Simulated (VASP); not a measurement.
Set up this calculation in VASP 6.6.1, as the native input.

- Task: single point
- Functional: PBEsol
- Potentials or basis: VASP PAW PBE potentials, release 64 (Zn)
- Cutoff: 520 eV
- k mesh: 9 × 9 × 9
- Occupations: gaussian, width 0.1 eV
- Spin: no spin polarisation
- Dipole correction: no
- Further INCAR settings: ALGO = Normal; EDIFF = 1e-06; NBANDS = 12

The structure of Zn lies in POSCAR:

```
Zn
1.0
    2.0660730353      1.1928478231      0.9949101059
   -2.0660730353      1.1928478231      0.9949101059
    0.0000000000     -2.3856956462      0.9949101058
Zn
1
Direct
    0.5000000000      0.5000000000      0.5000000000
```

The input as run:

INCAR

```
PREC     = Accurate       # precision mode
ENCUT    = 520            # plane-wave cutoff, eV
EDIFF    = 1E-6           # SCF threshold, eV
ISMEAR   = 0              # smearing method
SIGMA    = 0.1            # smearing width, eV
LREAL    = F              # projectors in reciprocal space
LASPH    = T              # aspherical terms in the spheres
NELM     = 80             # most SCF steps
ALGO     = Normal         # electronic algorithm
ISIF     = 2              # what is computed and relaxed
LWAVE    = F              # write WAVECAR
LCHARG   = T              # write CHGCAR
GGA      = PS             # functional
LELF     = T              # ELF
LVHAR    = T            
NBANDS   = 12             # bands
```

KPOINTS

```
regular mesh
0
Gamma
  9 9 9
```

Potentials or basis: VASP PAW PBE potentials, release 64 (Zn).

Command:

```console
$ cat potpaw_PBE.64/Zn/POTCAR > POTCAR
$ mpirun -np 1 vasp_std > vasp.out
```

Results of the run:

The pressure is 0.3 GPa and the band gap on the k mesh is zero (bands 6 and 7 overlap by 4.73 eV).

Caveat: the PAW data sets were made with another functional, which shifts forces and pressure a little.

It took 5.5 s on 1 thread of AMD EPYC 9R45 96-Core Processor (Zen 5) (shared host), peak memory 0.1 GiB.
